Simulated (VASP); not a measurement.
# Ta4W in VASP: notebook

Runs on Ta4W. Level: PBE. Tasks: single point.

Program: VASP 6.6.1. These are calculated values, not measurements. Logs are shortened: lines on timing, memory, paths and dates and some standing lists are left out, and cuts for length are marked.

### 1 The cell of the first run

The cell holds a slab with vacuum, 5 atoms: a = 2.875 Å, b = 2.875 Å, c = 25.391 Å, α = 90.00°, β = 90.00°, γ = 109.47°.

### 2 Single point, PBE

INCAR

```
SYSTEM = Ta4W
ALGO = Normal ; DIPOL = 0.5 0.5 0.500
EDIFF = 1E-6 ; ENCUT = 520
GGA = PE ; IDIPOL = 3
ISIF = 2 ; ISMEAR = -1
LASPH = .TRUE. ; LCHARG = .TRUE.
LDIPOL = .TRUE. ; LELF = .TRUE.
LREAL = .FALSE. ; LVACPOTAV = .TRUE.
LVHAR = .TRUE. ; LWAVE = .FALSE.
NBANDS = 37 ; NELM = 80
PREC = Accurate ; SIGMA = 0.1
```

KPOINTS

```
k-points
0
G
  13 13 1
  0 0 0
```

POSCAR

```
Ta4W
1.0
    2.8752873616      0.0000000000      0.0000000000
   -0.9584291205      2.7108469216      0.0000000000
    0.0000000000      0.0000000000     25.3906000000
W Ta
1 4
Direct
    0.0000000000      0.0000000000      0.3191703391
    0.5000000000      0.5000000000      0.4075846787
    0.0000000000      0.0000000000      0.5000000013
    0.5000000000      0.5000000000      0.5924153172
    0.0000000000      0.0000000000      0.6808296637
```

Potentials or basis: VASP PAW PBE potentials, release 64 (W_sv, Ta_pv).

Command:

```sh
> cat potpaw_PBE.64/W_sv/POTCAR potpaw_PBE.64/Ta_pv/POTCAR > POTCAR
> mpirun -np 1 vasp_std > vasp.out
```

OUTCAR:

```text
SYSTEM = Ta4W
   EDIFF = 1E-6
   ENCUT = 520
   GGA = PE
   ISIF = 2
   ISMEAR = -1
   LASPH = .TRUE.
   LREAL = .FALSE.
   NELM = 80
   PREC = Accurate

 ion  position               nearest neighbor table
   1  0.000  0.000  0.319-   2 2.79   2 2.79   2 3.25   2 3.25
   2  0.500  0.500  0.408-   1 2.79   1 2.79   3 2.87   3 2.87   1 3.25   1 3.25   3 3.32   3 3.32

   3  0.000  0.000  0.500-   4 2.87   4 2.87   2 2.87   2 2.87   4 3.32   4 3.32   2 3.32   2 3.32

   4  0.500  0.500  0.592-   5 2.79   5 2.79   3 2.87   3 2.87   5 3.25   5 3.25   3 3.32   3 3.32

   5  0.000  0.000  0.681-   4 2.79   4 2.79   4 3.25   4 3.25

  LATTYP: Found a base centered orthorhombic cell.
 ALAT       =     3.3200958644
 B/A-ratio  =     1.4142135624
 C/A-ratio  =     7.6475502627

  Lattice vectors:

 A1 = (   2.8752873616,   0.0000000000,   0.0000000000)
 A2 = (  -0.9584291205,   2.7108469216,   0.0000000000)
 A3 = (   0.0000000000,   0.0000000000,  25.3906000000)

Analysis of symmetry for initial positions (statically):
=====================================================================
 Subroutine PRICEL returns:
 Original cell was already a primitive cell.

 Routine SETGRP: Setting up the symmetry group for a
 base centered orthorhombic supercell.

 Subroutine GETGRP returns: Found  4 space group operations
 (whereof  4 operations were pure point group operations)
 out of a pool of  8 trial point group operations.

The static configuration has the point symmetry C_2v.

Analysis of symmetry for dynamics (positions and initial velocities):
=====================================================================
 Subroutine PRICEL returns:
 Original cell was already a primitive cell.

 Routine SETGRP: Setting up the symmetry group for a
 base centered orthorhombic supercell.

 Subroutine GETGRP returns: Found  4 space group operations
 (whereof  4 operations were pure point group operations)
 out of a pool of  8 trial point group operations.

The dynamic configuration has the point symmetry C_2v.

 Subroutine INISYM returns: Found  4 space group operations
 (whereof  4 operations are pure point group operations),
 and found     1 'primitive' translations

----------------------------------------------------------------------------------------

                                     Primitive cell

  volume of cell :     197.9061

  direct lattice vectors                    reciprocal lattice vectors
     2.875287362  0.000000000  0.000000000     0.347791325  0.122962802  0.000000000
    -0.958429120  2.710846922  0.000000000     0.000000000  0.368888406  0.000000000
     0.000000000  0.000000000 25.390600000     0.000000000  0.000000000  0.039384654

  length of vectors
     2.875287362  2.875287362 25.390600000     0.368888406  0.368888406  0.039384654

  position of ions in fractional coordinates (direct lattice)
     0.000000000  0.000000000  0.319170339
     0.500000000  0.500000000  0.407584679
     0.000000000  0.000000000  0.500000001
     0.500000000  0.500000000  0.592415317
     0.000000000  0.000000000  0.680829664

  ion indices of the primitive-cell ions
   primitive index   ion index
                 1           1
                 2           2
                 3           3
                 4           4
                 5           5

----------------------------------------------------------------------------------------

 KPOINTS: k-points

Automatic generation of k-mesh.
 Grid dimensions read from file:
 generate k-points for:   13   13    1

 Generating k-lattice:

  Cartesian coordinates                     Fractional coordinates (reciprocal lattice)
     0.026753179  0.009458677  0.000000000     0.076923077 -0.000000000  0.000000000
     0.000000000  0.028376031  0.000000000     0.000000000  0.076923077  0.000000000
     0.000000000  0.000000000  0.039384654     0.000000000  0.000000000  1.000000000

  Length of vectors
     0.028376031  0.028376031  0.039384654

  Shift w.r.t. Gamma in fractional coordinates (k-lattice)
     0.000000000  0.000000000  0.000000000

 Subroutine IBZKPT returns following result:
 ===========================================

 Found     49 irreducible k-points:

 Following reciprocal coordinates:
            Coordinates               Weight
  0.000000  0.000000  0.000000      1.000000
  0.076923  0.000000  0.000000      4.000000
  0.153846  0.000000  0.000000      4.000000
  0.230769  0.000000  0.000000      4.000000
  0.307692  0.000000  0.000000      4.000000
  0.384615  0.000000  0.000000      4.000000
[... 16 lines left out ...]
  0.384615  0.153846  0.000000      4.000000
  0.461538  0.153846  0.000000      4.000000
 [... further k-points ...]
   k-points           NKPTS =     49   k-points in BZ     NKDIM =     49   number of bands    NBANDS=     37
   number of dos      NEDOS =    301   number of ions     NIONS =      5
   total plane-waves  NPLWV = 110592
   dimension x,y,z NGX =    24 NGY =   24 NGZ =  192
   dimension x,y,z NGXF=    48 NGYF=   48 NGZF=  384
   ions per type =               1   4
   NGX,Y,Z   is equivalent  to a cutoff of  13.88, 13.88, 12.57 a.u.
   NGXF,Y,Z  is equivalent  to a cutoff of  27.75, 27.75, 25.14 a.u.
 SYSTEM =  Ta4W
   PREC   = accura    normal or accurate (medium, high low for compatibility)
   ISTART =      0    job   : 0-new  1-cont  2-samecut
   ICHARG =      2    charge: 1-file 2-atom 10-const
   ISPIN  =      1    spin polarized calculation?
   LNONCOLLINEAR =      F non collinear calculations
   LSORBIT =      F    spin-orbit coupling
   LASPH  =      T    aspherical Exc in radial PAW
   ENCUT  =  520.0 eV  38.22 Ry    6.18 a.u.   5.35  5.35 47.21*2*pi/ulx,y,z
   NELM   =     80;   NELMIN=  2; NELMDL= -5     # of ELM steps
   EDIFF  = 0.1E-05   stopping-criterion for ELM
   LREAL  =      F    real-space projection
   EDIFFG = 0.1E-04   stopping-criterion for IOM
   NSW    =      0    number of steps for IOM
   IBRION =     -1    ionic relax: 0-MD 1-quasi-New 2-CG
   NFREE  =      0    steps in history (QN), initial steepest desc. (CG)
   ISIF   =      2    stress and relaxation
   ISYM   =      2    0-nonsym 1-usesym 2-fastsym
   POTIM  = 0.5000    time-step for ionic-motion
   TEBEG  =    0.0;   TEEND  =   0.0 temperature during run
   PSTRESS=    0.0 pullay stress
   NELECT =      58.0000    total number of electrons
   NUPDOWN=      -1.0000    fix difference up-down
   EMIN   =  10.00;   EMAX   =-10.00  energy-range for DOS
   EFERMI =   0.00;   METHOD = LEGACY
   ISMEAR =    -1;   SIGMA  =   0.10  broadening in eV -4-tet -1-fermi 0-gaus
   EFERMI_NEDOS =   21; number of points for ismear=-14 and -15
   IALGO  =     38    algorithm
   IMIX   =      4    mixing-type and parameters
     AMIX     =   0.40;   BMIX     =  1.00
     AMIX_MAG =   1.60;   BMIX_MAG =  1.00
  volume/ion in A,a.u.               =      39.58       267.11
  Fermi-wavevector in a.u.,A,eV,Ry     =   1.087421  2.054928 16.088681  1.182485
  Thomas-Fermi vector in A             =   2.223580
   LORBIT       =      0    0 simple, 1 ext, 2 COOP (PROOUT), +10 PAW based schemes
   GGA     = PE    functional components
   LHFCALC =     F    Hartree Fock is set to
   AEXX    =    0.0000 exact exchange contribution
   IVDW    =     0    specifies the selected vdW correction
   LEPSILON=     F    determine dielectric tensor
   LRPA    =     F    only Hartree local field effects (RPA)
 non-spin polarized calculation
  energy-cutoff  :      520.00
  volume of cell :      197.91
 maximum number of plane-waves:      5372
 NGX is ok and might be reduce to    24

 dipolmoment           0.000000      0.000000      0.001676 electrons x Angstroem

 number of electron      57.9999999 magnetization

 dipolmoment           0.000000      0.000000     -0.001712 electrons x Angstroem

 Free energy of the ion-electron system (eV)
  ---------------------------------------------------
  ext. energy  EPLUGINS =         0.00000000
  ---------------------------------------------------
  free energy    TOTEN  =       -57.61727782 eV

  energy without entropy =      -57.41323715  energy(sigma->0) =      -57.51525749

 E-fermi :   0.3887     XC(G=0):  -6.5900

 val. band max:        0.3839668359   @ k =   0.4615   0.1538   0.0000
 cond. band min:       0.3905767418   @ k =  -0.2308   0.2308   0.0000
 fundamental gap:      0.0066099060
 Fermi energy:         0.3886566189

 k-point     1 :       0.0000    0.0000    0.0000
  band No.  band energies     occupation
      1     -73.4265      2.00000
      2     -37.7113      2.00000
      3     -37.3249      2.00000
      4     -37.1464      2.00000
      5     -33.9829      2.00000
      6     -33.6725      2.00000
[... 29 lines left out ...]
     36       3.0293      0.00000
     37       3.2927      0.00000

 k-point     2 :       0.0769    0.0000    0.0000
  band No.  band energies     occupation
      1     -73.4244      2.00000
      2     -37.7071      2.00000
      3     -37.3428      2.00000
      4     -37.1645      2.00000
      5     -33.9703      2.00000
      6     -33.6679      2.00000
[... 29 lines left out ...]
     36       2.9631      0.00000
     37       3.3732      0.00000

 k-point     3 :       0.1538    0.0000    0.0000
  band No.  band energies     occupation
      1     -73.4189      2.00000
      2     -37.6954      2.00000
      3     -37.4072      2.00000
      4     -37.1991      2.00000
      5     -33.9370      2.00000
      6     -33.6599      2.00000
[... 29 lines left out ...]
     36       2.8695      0.00000
     37       3.3110      0.00000
[... 761 lines left out ...]
 k-point    23 :       0.3846    0.1538    0.0000
  band No.  band energies     occupation
      1     -73.3888      2.00000
      2     -37.7547      2.00000
      3     -37.6323      2.00000
      4     -37.3703      2.00000
      5     -33.9702      2.00000
      6     -33.8751      2.00000
[... 29 lines left out ...]
     36       3.9540      0.00000
     37       4.0999      0.00000

 k-point    24 :       0.4615    0.1538    0.0000
  band No.  band energies     occupation
      1     -73.3858      2.00000
      2     -37.8004      2.00000
      3     -37.6271      2.00000
      4     -37.3630      2.00000
      5     -34.0227      2.00000
      6     -33.8922      2.00000
[... 29 lines left out ...]
     36       3.8299      0.00000
     37       4.1110      0.00000

 [... further k-points ...]

------------------------ aborting loop because EDIFF is reached ----------------------------------------

  FORCE on cell =-STRESS in cart. coord.  units (eV):
  Direction    XX          YY          ZZ          XY          YZ          ZX
  --------------------------------------------------------------------------------------
  -------------------------------------------------------------------------------------
  Total       -5.3190492     -5.5254705     -1.6311747     -0.2919238      0.0000000      0.0000000
  in kB      -43.0611253    -44.7322388    -13.2054086     -2.3633113      0.0000000      0.0000000
  external PRESSURE =     -33.6662576 kB  Pullay stress =       0.0000000 kB

 VOLUME and BASIS-vectors are now :
 -----------------------------------------------------------------------------
  energy-cutoff  :      520.00
  volume of cell :      197.91
      direct lattice vectors                 reciprocal lattice vectors
     2.875287362  0.000000000  0.000000000     0.347791325  0.122962802  0.000000000
    -0.958429120  2.710846922  0.000000000     0.000000000  0.368888406  0.000000000
     0.000000000  0.000000000 25.390600000     0.000000000  0.000000000  0.039384654

 POSITION                                       TOTAL-FORCE (eV/Angst)
 -----------------------------------------------------------------------------------
      0.00000      0.00000      8.10393         0.000000      0.000000      0.742519
      0.95843      1.35542     10.34882        -0.000000      0.000000     -0.765155
      0.00000      0.00000     12.69530         0.000000      0.000000      0.030076
      0.95843      1.35542     15.04178         0.000000      0.000000     -0.025837
      0.00000      0.00000     17.28667         0.000000      0.000000      0.018397
 -----------------------------------------------------------------------------------
    total drift:                                0.000000      0.000000     -0.000017

  FREE ENERGIE OF THE ION-ELECTRON SYSTEM (eV)
  ---------------------------------------------------
  free  energy   TOTEN  =       -57.6172778237 eV

  energy  without entropy=      -57.4132371490  energy(sigma->0) =      -57.51525749

 vacuum level on the upper side and lower side of the slab         5.119         5.159
```

Wall time 13 min (1 thread of Intel Xeon Platinum 8488C (Sapphire Rapids), shared host); peak memory 0.52 GiB.

Results:

| Property | Result |
| --- | --- |
| Free energy | -57.6173 eV |
| Largest force | 0.765 eV/Å |
| Band gap on the k mesh | zero (bands 29 and 30 overlap by 1.66 eV) |

Forces in eV/Å, atoms in the order of the input:
```
W    0.000  0.000  0.743
Ta   0.000  0.000 -0.765
Ta   0.000  0.000  0.030
Ta   0.000  0.000 -0.026
Ta   0.000  0.000  0.018
```

Caveat: spin-orbit coupling is left out, which moves the levels of the heavy elements.

### 3 Single point, PBE

INCAR

```
ALGO = Normal ; DIPOL = 0.5 0.5 0.500
EDIFF = 1E-7 ; ENCUT = 520
GGA = PE ; IDIPOL = 3
ISIF = 2 ; ISMEAR = -1
LASPH = True ; LCHARG = False
LDIPOL = True ; LREAL = False
LWAVE = False ; NBANDS = 37
NELM = 100 ; PREC = Accurate
SIGMA = 0.1
```

KPOINTS

```
k-points
0
Gamma
  13 13 1
```

POSCAR is that of step 2.

Potentials or basis: VASP PAW PBE potentials, release 64 (W_sv, Ta_pv).

Command:

```sh
> cat potpaw_PBE.64/W_sv/POTCAR potpaw_PBE.64/Ta_pv/POTCAR > POTCAR
> mpirun -np 1 vasp_std > vasp.out
```

OUTCAR:

```text
EDIFF = 1E-7
   ENCUT = 520
   GGA = PE
   ISIF = 2
   ISMEAR = -1
   LASPH = True
   LREAL = False
   NELM = 100
   PREC = Accurate

 ion  position               nearest neighbor table
   1  0.000  0.000  0.319-   2 2.79   2 2.79   2 3.25   2 3.25
   2  0.500  0.500  0.408-   1 2.79   1 2.79   3 2.87   3 2.87   1 3.25   1 3.25   3 3.32   3 3.32

   3  0.000  0.000  0.500-   4 2.87   4 2.87   2 2.87   2 2.87   4 3.32   4 3.32   2 3.32   2 3.32

   4  0.500  0.500  0.592-   5 2.79   5 2.79   3 2.87   3 2.87   5 3.25   5 3.25   3 3.32   3 3.32

   5  0.000  0.000  0.681-   4 2.79   4 2.79   4 3.25   4 3.25

  LATTYP: Found a base centered orthorhombic cell.
 ALAT       =     3.3200958644
 B/A-ratio  =     1.4142135624
 C/A-ratio  =     7.6475502627

  Lattice vectors:

 A1 = (   2.8752873616,   0.0000000000,   0.0000000000)
 A2 = (  -0.9584291205,   2.7108469216,   0.0000000000)
 A3 = (   0.0000000000,   0.0000000000,  25.3906000000)

Analysis of symmetry for initial positions (statically):
=====================================================================
 Subroutine PRICEL returns:
 Original cell was already a primitive cell.

 Routine SETGRP: Setting up the symmetry group for a
 base centered orthorhombic supercell.

 Subroutine GETGRP returns: Found  4 space group operations
 (whereof  4 operations were pure point group operations)
 out of a pool of  8 trial point group operations.

The static configuration has the point symmetry C_2v.

Analysis of symmetry for dynamics (positions and initial velocities):
=====================================================================
 Subroutine PRICEL returns:
 Original cell was already a primitive cell.

 Routine SETGRP: Setting up the symmetry group for a
 base centered orthorhombic supercell.

 Subroutine GETGRP returns: Found  4 space group operations
 (whereof  4 operations were pure point group operations)
 out of a pool of  8 trial point group operations.

The dynamic configuration has the point symmetry C_2v.

 Subroutine INISYM returns: Found  4 space group operations
 (whereof  4 operations are pure point group operations),
 and found     1 'primitive' translations
[... 131 lines left out ...]
   LRPA    =     F    only Hartree local field effects (RPA)
 non-spin polarized calculation
  energy-cutoff  :      520.00
  volume of cell :      197.91
 maximum number of plane-waves:      5372
 NGX is ok and might be reduce to    24

 dipolmoment           0.000000      0.000000      0.001676 electrons x Angstroem

 number of electron      57.9999999 magnetization

 dipolmoment           0.000000      0.000000     -0.001685 electrons x Angstroem

 Free energy of the ion-electron system (eV)
  ---------------------------------------------------
  ext. energy  EPLUGINS =         0.00000000
  ---------------------------------------------------
  free energy    TOTEN  =       -57.61727854 eV

  energy without entropy =      -57.41324009  energy(sigma->0) =      -57.51525932

 E-fermi :   0.3884     XC(G=0):  -6.5894

 val. band max:        0.3837422318   @ k =   0.4615   0.1538   0.0000
 cond. band min:       0.3903181259   @ k =  -0.2308   0.2308   0.0000
 fundamental gap:      0.0065758941
 Fermi energy:         0.3884049409

 k-point     1 :       0.0000    0.0000    0.0000
  band No.  band energies     occupation
      1     -73.4267      2.00000
      2     -37.7115      2.00000
      3     -37.3251      2.00000
      4     -37.1466      2.00000
      5     -33.9831      2.00000
      6     -33.6728      2.00000
[... 949 lines left out ...]
     36       3.8296      0.00000
     37       4.1108      0.00000

 [... further k-points ...]

------------------------ aborting loop because EDIFF is reached ----------------------------------------

 vacuum level on the upper side and lower side of the slab       (xc-potential included)        -0.141        -0.104

  FORCE on cell =-STRESS in cart. coord.  units (eV):
  Direction    XX          YY          ZZ          XY          YZ          ZX
  --------------------------------------------------------------------------------------
  -------------------------------------------------------------------------------------
  Total       -5.3190226     -5.5254575     -1.6296906     -0.2919431      0.0000000      0.0000000
  in kB      -43.0609097    -44.7321332    -13.1933939     -2.3634668      0.0000000      0.0000000
  external PRESSURE =     -33.6621456 kB  Pullay stress =       0.0000000 kB

 VOLUME and BASIS-vectors are now :
 -----------------------------------------------------------------------------
  energy-cutoff  :      520.00
  volume of cell :      197.91
      direct lattice vectors                 reciprocal lattice vectors
     2.875287362  0.000000000  0.000000000     0.347791325  0.122962802  0.000000000
    -0.958429120  2.710846922  0.000000000     0.000000000  0.368888406  0.000000000
     0.000000000  0.000000000 25.390600000     0.000000000  0.000000000  0.039384654

 POSITION                                       TOTAL-FORCE (eV/Angst)
 -----------------------------------------------------------------------------------
      0.00000      0.00000      8.10393         0.000000      0.000000      0.742661
      0.95843      1.35542     10.34882        -0.000000      0.000000     -0.765076
      0.00000      0.00000     12.69530        -0.000000      0.000000      0.029998
      0.95843      1.35542     15.04178        -0.000000      0.000000     -0.025869
      0.00000      0.00000     17.28667        -0.000000      0.000000      0.018286
 -----------------------------------------------------------------------------------
    total drift:                                0.000000      0.000000      0.000098

  FREE ENERGIE OF THE ION-ELECTRON SYSTEM (eV)
  ---------------------------------------------------
  free  energy   TOTEN  =       -57.6172785426 eV

  energy  without entropy=      -57.4132400947  energy(sigma->0) =      -57.51525932

 vacuum level on the upper side and lower side of the slab         5.024         5.066
```

Run time: 14 min. Hardware: 1 thread of Intel Xeon Platinum 8488C (Sapphire Rapids), shared host; peak memory 0.51 GiB.

What came out:

| Item | Value |
| --- | --- |
| Free energy | -57.6173 eV |
| Largest force | 0.765 eV/Å |
| Band gap on the k mesh | zero (bands 29 and 30 overlap by 1.66 eV) |

Forces in eV/Å, atoms in the order of the input:
```
W    0.000  0.000  0.743
Ta   0.000  0.000 -0.765
Ta   0.000  0.000  0.030
Ta   0.000  0.000 -0.026
Ta   0.000  0.000  0.018
```

Levels at points of the mesh, in eV from the Fermi level:
| k point | band 26 | band 27 | band 28 | band 29 | band 30 | band 31 | band 32 | band 33 |
| --- | --- | --- | --- | --- | --- | --- | --- | --- |
| (0.00, 0.00, 0.00) | -0.41 | -0.10 | 0.24 | 0.46 | 0.51 | 0.58 | 0.74 | 1.29 |

Caveat: spin-orbit coupling is left out, which moves the levels of the heavy elements.
